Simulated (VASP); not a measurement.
# GaAs (R3m) in VASP: relaxation of the atoms with LDA

Aim: the relaxation of the atoms of GaAs with LDA.

Program: VASP 6.6.1. These are calculated values, not measurements. Logs are shortened: lines on timing, memory, paths and dates and some standing lists are left out, and cuts for length are marked.

### Step 1. The cell of the first run

Symmetry: R3m, No. 160, trigonal system. Conventional cell: a = 3.932 Å, b = 3.932 Å, c = 10.189 Å, α = 90.00°, β = 90.00°, γ = 120.00°. Ga (site symmetry 3m) has 4 As at 2.42 to 2.55 Å within 3.2 Å. Within 3.2 Å of As (site symmetry 3m) lie 4 Ga at 2.42 to 2.55 Å.

### Step 2. Relaxation of the atoms, LDA

INCAR

```
SYSTEM = GaAs
PREC     = Accurate       ! precision mode
ENCUT    = 520            ! plane-wave cutoff, eV
EDIFF    = 1E-6           ! SCF threshold, eV
ISMEAR   = 0              ! smearing method
SIGMA    = 0.01           ! smearing width, eV
LREAL    = .False.        ! projectors in reciprocal space
LASPH    = .True.         ! aspherical terms in the spheres
NELM     = 100            ! most SCF steps
ALGO     = Normal         ! electronic algorithm
ISIF     = 2              ! what is computed and relaxed
LWAVE    = .False.        ! write WAVECAR
LCHARG   = .False.        ! write CHGCAR
IBRION   = 2              ! ionic algorithm
NSW      = 80             ! ionic steps
EDIFFG   = -5E-4          ! ionic threshold
```

KPOINTS

```
regular mesh
0
Gamma
  10 10 10
  0 0 0
```

POSCAR

```
GaAs
1.0
    0.1073824567      2.8876543239      2.8876543239
    2.8876543239      0.1073824567      2.8876543239
    2.8876543239      2.8876543239      0.1073824567
Ga As
1 1
Direct
    0.0000000000      0.0000000000      0.0000000000
    0.2500000000      0.2500000000      0.2500000000
```

Potentials or basis: VASP PAW LDA potentials, release 64 (Ga_d, As).

On the command line:

```sh
$ cat potpaw_LDA.64/Ga_d/POTCAR potpaw_LDA.64/As/POTCAR > POTCAR
$ mpirun -np 1 vasp_std > vasp.out
```

OUTCAR:

```text
SYSTEM = GaAs
   PREC = Accurate
   ENCUT = 520
   EDIFF = 1E-6
   ISMEAR = 0
   LREAL = .False.
   LASPH = .True.
   NELM = 100
   ISIF = 2
   IBRION = 2
   NSW = 80
   EDIFFG = -5E-4

 ion  position               nearest neighbor table
   1  0.000  0.000  0.000-   2 2.42   2 2.42   2 2.42   2 2.55
   2  0.250  0.250  0.250-   1 2.42   1 2.42   1 2.42   1 2.55

  LATTYP: Found a trigonal (rhomboedric) cell.
 ALAT       =     4.0851714751
 COS(alpha) =     0.5368155734

  Lattice vectors:

 A1 = (   0.1073824567,   2.8876543239,   2.8876543239)
 A2 = (   2.8876543239,   0.1073824567,   2.8876543239)
 A3 = (   2.8876543239,   2.8876543239,   0.1073824567)

Analysis of symmetry for initial positions (statically):
=====================================================================
 Subroutine PRICEL returns:
 Original cell was already a primitive cell.

 Routine SETGRP: Setting up the symmetry group for a
 trigonal (rhombohedral) supercell.

 Subroutine GETGRP returns: Found  6 space group operations
 (whereof  6 operations were pure point group operations)
 out of a pool of 12 trial point group operations.

The static configuration has the point symmetry C_3v.

Analysis of symmetry for dynamics (positions and initial velocities):
=====================================================================
 Subroutine PRICEL returns:
 Original cell was already a primitive cell.

 Routine SETGRP: Setting up the symmetry group for a
 trigonal (rhombohedral) supercell.

 Subroutine GETGRP returns: Found  6 space group operations
 (whereof  6 operations were pure point group operations)
 out of a pool of 12 trial point group operations.

The dynamic configuration has the point symmetry C_3v.

 Subroutine INISYM returns: Found  6 space group operations
 (whereof  6 operations are pure point group operations),
 and found     1 'primitive' translations

----------------------------------------------------------------------------------------

                                     Primitive cell

  volume of cell :      45.4727

  direct lattice vectors                    reciprocal lattice vectors
     0.107382457  2.887654324  2.887654324    -0.183121295  0.176555761  0.176555761
     2.887654324  0.107382457  2.887654324     0.176555761 -0.183121295  0.176555761
     2.887654324  2.887654324  0.107382457     0.176555761  0.176555761 -0.183121295

  length of vectors
     4.085171475  4.085171475  4.085171475     0.309640569  0.309640569  0.309640569

  position of ions in fractional coordinates (direct lattice)
     0.000000000  0.000000000  0.000000000
     0.250000000  0.250000000  0.250000000

  ion indices of the primitive-cell ions
   primitive index   ion index
                 1           1
                 2           2

----------------------------------------------------------------------------------------

 KPOINTS: regular mesh

Automatic generation of k-mesh.
 Grid dimensions read from file:
 generate k-points for:   10   10   10

 Generating k-lattice:

  Cartesian coordinates                     Fractional coordinates (reciprocal lattice)
    -0.018312129  0.017655576  0.017655576     0.100000000  0.000000000 -0.000000000
     0.017655576 -0.018312129  0.017655576     0.000000000  0.100000000 -0.000000000
     0.017655576  0.017655576 -0.018312129     0.000000000  0.000000000  0.100000000

  Length of vectors
     0.030964057  0.030964057  0.030964057

  Shift w.r.t. Gamma in fractional coordinates (k-lattice)
     0.000000000  0.000000000  0.000000000

 Subroutine IBZKPT returns following result:
 ===========================================

 Found    116 irreducible k-points:

 Following reciprocal coordinates:
            Coordinates               Weight
  0.000000  0.000000  0.000000      1.000000
  0.100000  0.000000  0.000000      6.000000
  0.200000  0.000000  0.000000      6.000000
  0.300000  0.000000  0.000000      6.000000
  0.400000  0.000000  0.000000      6.000000
  0.500000  0.000000 -0.000000      3.000000
[... 16 lines left out ...]
  0.300000  0.300000  0.000000      6.000000
  0.400000  0.300000  0.000000     12.000000
 [... further k-points ...]
   k-points           NKPTS =    116   k-points in BZ     NKDIM =    116   number of bands    NBANDS=     13
   number of dos      NEDOS =    301   number of ions     NIONS =      2
   total plane-waves  NPLWV =  27000
   dimension x,y,z NGX =    30 NGY =   30 NGZ =   30
   dimension x,y,z NGXF=    60 NGYF=   60 NGZF=   60
   ions per type =               1   1
   NGX,Y,Z   is equivalent  to a cutoff of  12.21, 12.21, 12.21 a.u.
   NGXF,Y,Z  is equivalent  to a cutoff of  24.42, 24.42, 24.42 a.u.
 SYSTEM =  GaAs
   PREC   = accura    normal or accurate (medium, high low for compatibility)
   ISTART =      0    job   : 0-new  1-cont  2-samecut
   ICHARG =      2    charge: 1-file 2-atom 10-const
   ISPIN  =      1    spin polarized calculation?
   LNONCOLLINEAR =      F non collinear calculations
   LSORBIT =      F    spin-orbit coupling
   LASPH  =      T    aspherical Exc in radial PAW
   ENCUT  =  520.0 eV  38.22 Ry    6.18 a.u.   7.60  7.60  7.60*2*pi/ulx,y,z
   NELM   =    100;   NELMIN=  2; NELMDL= -5     # of ELM steps
   EDIFF  = 0.1E-05   stopping-criterion for ELM
   LREAL  =      F    real-space projection
   EDIFFG = -.5E-03   stopping-criterion for IOM
   NSW    =     80    number of steps for IOM
   IBRION =      2    ionic relax: 0-MD 1-quasi-New 2-CG
   NFREE  =      1    steps in history (QN), initial steepest desc. (CG)
   ISIF   =      2    stress and relaxation
   ISYM   =      2    0-nonsym 1-usesym 2-fastsym
   POTIM  = 0.5000    time-step for ionic-motion
   TEBEG  =    0.0;   TEEND  =   0.0 temperature during run
   PSTRESS=    0.0 pullay stress
   NELECT =      18.0000    total number of electrons
   NUPDOWN=      -1.0000    fix difference up-down
   EMIN   =  10.00;   EMAX   =-10.00  energy-range for DOS
   EFERMI =   0.00;   METHOD = LEGACY
   ISMEAR =     0;   SIGMA  =   0.01  broadening in eV -4-tet -1-fermi 0-gaus
   EFERMI_NEDOS =   21; number of points for ismear=-14 and -15
   IALGO  =     38    algorithm
   IMIX   =      4    mixing-type and parameters
     AMIX     =   0.40;   BMIX     =  1.00
     AMIX_MAG =   1.60;   BMIX_MAG =  1.00
  volume/ion in A,a.u.               =      22.74       153.43
  Fermi-wavevector in a.u.,A,eV,Ry     =   1.202030  2.271508 19.658748  1.444877
  Thomas-Fermi vector in A             =   2.337823
   LORBIT       =      0    0 simple, 1 ext, 2 COOP (PROOUT), +10 PAW based schemes
   GGA     = CA    functional components
   LHFCALC =     F    Hartree Fock is set to
   AEXX    =    0.0000 exact exchange contribution
   IVDW    =     0    specifies the selected vdW correction
   LEPSILON=     F    determine dielectric tensor
   LRPA    =     F    only Hartree local field effects (RPA)
 conjugate gradient relaxation of ions
 non-spin polarized calculation
 Gauss-broadening in eV      SIGMA  =   0.01
  energy-cutoff  :      520.00
  volume of cell :       45.47
 maximum number of plane-waves:      1267
   NGX = 15   NGY = 15   NGZ = 15

--------------------------------------- Ionic step        1  -------------------------------------------

 number of electron      18.0000009 magnetization

 Free energy of the ion-electron system (eV)
  ---------------------------------------------------
  ext. energy  EPLUGINS =         0.00000000
  ---------------------------------------------------
  free energy    TOTEN  =        -9.59151599 eV

  energy without entropy =       -9.59151599  energy(sigma->0) =       -9.59151599

------------------------ aborting loop because EDIFF is reached ----------------------------------------

  FORCE on cell =-STRESS in cart. coord.  units (eV):
  Direction    XX          YY          ZZ          XY          YZ          ZX
  --------------------------------------------------------------------------------------
  -------------------------------------------------------------------------------------
  Total       -0.4693064     -0.4693064     -0.4693064     -0.7130493     -0.7130493     -0.7130493
  in kB      -16.5354682    -16.5354682    -16.5354682    -25.1234669    -25.1234669    -25.1234669
  external PRESSURE =     -16.5354682 kB  Pullay stress =       0.0000000 kB
[... 57 lines left out ...]
  energy  without entropy=       -9.5981001432  energy(sigma->0) =       -9.59810014

--------------------------------------- Ionic step        3  -------------------------------------------

 number of electron      18.0000002 magnetization

 Free energy of the ion-electron system (eV)
  ---------------------------------------------------
  ext. energy  EPLUGINS =         0.00000000
  ---------------------------------------------------
  free energy    TOTEN  =        -9.59864893 eV

  energy without entropy =       -9.59864893  energy(sigma->0) =       -9.59864893

 E-fermi :   3.9204     XC(G=0):  -9.8855

 val. band max:        3.8874141611   @ k =   0.0000   0.0000   0.0000
 cond. band min:       3.9523302813   @ k =   0.0000   0.0000   0.0000
 fundamental gap:      0.0649161202
 Fermi energy:         3.9203937745

 k-point     1 :       0.0000    0.0000    0.0000
  band No.  band energies     occupation
      1     -11.1776      2.00000
      2     -11.1776      2.00000
      3     -11.1765      2.00000
      4     -11.1010      2.00000
      5     -11.1010      2.00000
      6      -8.9776      2.00000
      7       3.4124      2.00000
      8       3.8874      2.00000
      9       3.8874      2.00000
     10       3.9523      0.00001
     11       7.1316      0.00000
     12       7.6338      0.00000
     13       7.6338      0.00000
[... 353 lines left out ...]
 k-point    24 :       0.4000    0.3000    0.0000
  band No.  band energies     occupation
      1     -11.2649      2.00000
      2     -11.1453      2.00000
      3     -11.1385      2.00000
      4     -11.1178      2.00000
      5     -11.0913      2.00000
      6      -7.2520      2.00000
      7      -1.9445      2.00000
      8       1.3033      2.00000
      9       1.3162      2.00000
     10       5.3300      0.00000
     11       6.7158      0.00000
     12      10.7410      0.00000
     13      11.6233      0.00000

 [... further k-points ...]
[... 5 lines left out ...]
  --------------------------------------------------------------------------------------
  -------------------------------------------------------------------------------------
  Total       -0.5466566     -0.5466566     -0.5466566     -0.6096590     -0.6096590     -0.6096590
  in kB      -19.2608139    -19.2608139    -19.2608139    -21.4806291    -21.4806291    -21.4806291
  external PRESSURE =     -19.2608139 kB  Pullay stress =       0.0000000 kB
[... 17 lines left out ...]
  FREE ENERGIE OF THE ION-ELECTRON SYSTEM (eV)
  ---------------------------------------------------
  free  energy   TOTEN  =        -9.5986489344 eV

  energy  without entropy=       -9.5986489340  energy(sigma->0) =       -9.59864893

 reached required accuracy - stopping structural energy minimisation
```

Wall time 1.7 min (1 thread of Intel Xeon Platinum 8259CL at 2.50GHz (Skylake/Cascade Lake), shared host); peak memory 0.21 GiB.

Results:

- Free energy: -9.5986 eV
- Energy gained by relaxing: 3.6 meV/atom
- Ionic steps: 3
- Pressure after relaxing: -1.9 GPa
- Band gap on the k mesh: 0.06 eV

The path:
```tsv
step	energy change (eV)	largest force (eV/Å)	pressure (GPa)
1	0.0000	0.3243	-1.65
2	-0.0066	0.0929	-1.87
3	-0.0071	0.0002	-1.93
```

Final structure:
```
Ga As
1.0
     0.10738    2.88765    2.88765
     2.88765    0.10738    2.88765
     2.88765    2.88765    0.10738
Ga As
1 1
Cartesian
  0.0124 0.0124 0.0124
  1.4582 1.4582 1.4582
```
